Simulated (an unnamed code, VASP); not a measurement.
# Two plane-wave programs on MgZn23O24

```
Mg Zn O
1.0
     6.49862    0.00000    0.00000
    -4.87396    8.44195    0.00000
     0.00000    0.00000   10.41142
Mg Zn O
1 23 24
Cartesian
  0.0000 1.8760 2.6029
  0.0000 1.8760 7.8086
  -1.6247 4.6900 2.6029
  -1.6247 4.6900 7.8086
  -3.2493 7.5040 2.6029
  -3.2493 7.5040 7.8086
  3.2493 1.8760 2.6029
  3.2493 1.8760 7.8086
  1.6247 4.6900 2.6029
  1.6247 4.6900 7.8086
  0.0000 7.5040 2.6029
  0.0000 7.5040 7.8086
  1.6247 0.9380 0.0000
  1.6247 0.9380 5.2057
  0.0000 3.7520 0.0000
  0.0000 3.7520 5.2057
  -1.6247 6.5660 0.0000
  -1.6247 6.5660 5.2057
  4.8740 0.9380 0.0000
  4.8740 0.9380 5.2057
  3.2493 3.7520 0.0000
  3.2493 3.7520 5.2057
  1.6247 6.5660 0.0000
  1.6247 6.5660 5.2057
  1.6247 0.9380 1.9730
  1.6247 0.9380 7.1787
  0.0000 3.7520 1.9730
  0.0000 3.7520 7.1787
  -1.6247 6.5660 1.9730
  -1.6247 6.5660 7.1787
  4.8740 0.9380 1.9730
  4.8740 0.9380 7.1787
  3.2493 3.7520 1.9730
  3.2493 3.7520 7.1787
  1.6247 6.5660 1.9730
  1.6247 6.5660 7.1787
  0.0000 1.8760 4.5759
  0.0000 1.8760 9.7816
  -1.6247 4.6900 4.5759
  -1.6247 4.6900 9.7816
  -3.2493 7.5040 4.5759
  -3.2493 7.5040 9.7816
  3.2493 1.8760 4.5759
  3.2493 1.8760 9.7816
  1.6247 4.6900 4.5759
  1.6247 4.6900 9.7816
  0.0000 7.5040 4.5759
  0.0000 7.5040 9.7816
```

Alike in both runs: task electric field gradients; functional PBE; k mesh 3 × 2 × 2; occupations fermi-dirac, width 0.01 eV; no spin polarisation.

```csv
,VASP,unnamed code
version,VASP 6.6.1,unnamed code
potentials or method,"VASP PAW PBE potentials, release 64 (Mg, Zn, O)","plane-wave PAW, scalar-relativistic"
plane-wave cutoff (eV),520,420
valence electrons in the cell,422,430
```

```csv
,VASP,unnamed code,unnamed code less VASP
gap on the k mesh at the Fermi level (eV),0.88,0.89,+0.015
pressure (GPa),5.8,4.8,-0.98
"traceless stress, the component that is largest in VASP (GPa)",1.12,1.06,-0.058
rms of the force components (eV/Å),0.066,0.058,-0.0082
size of Vzz on the site where it differs most (V/Å²),38.0,36.7,-1.27
```

Atom by atom the forces differ by 0.012 eV/Å (rms over components). VASP's potentials hold 422 valence electrons a cell and the unnamed code's 430, so a difference there can come from the potentials and not from the codes.

How long it took:

|  | VASP | unnamed code |
| --- | --- | --- |
| wall time | not given | 60 s |
| run on | 1 MPI rank | 4 threads |
| processor | AMD EPYC 7R13 (Zen 3) | Arm Neoverse V2 |
| GPUs | 1 NVIDIA H100 GPU | none |
| launch command | `mpirun -np 1 vasp_std > vasp.out` | `dft run input.yaml --threads 4 --pin off --max-ram 8192MiB --backend cpu --events-out ev --progress --plain --runs-dir out` |

Each run was timed once on a host shared with other jobs, which can slow it. A run may also have computed things that aren't shown. The unnamed code was a development build. These times show the scale of the cost.
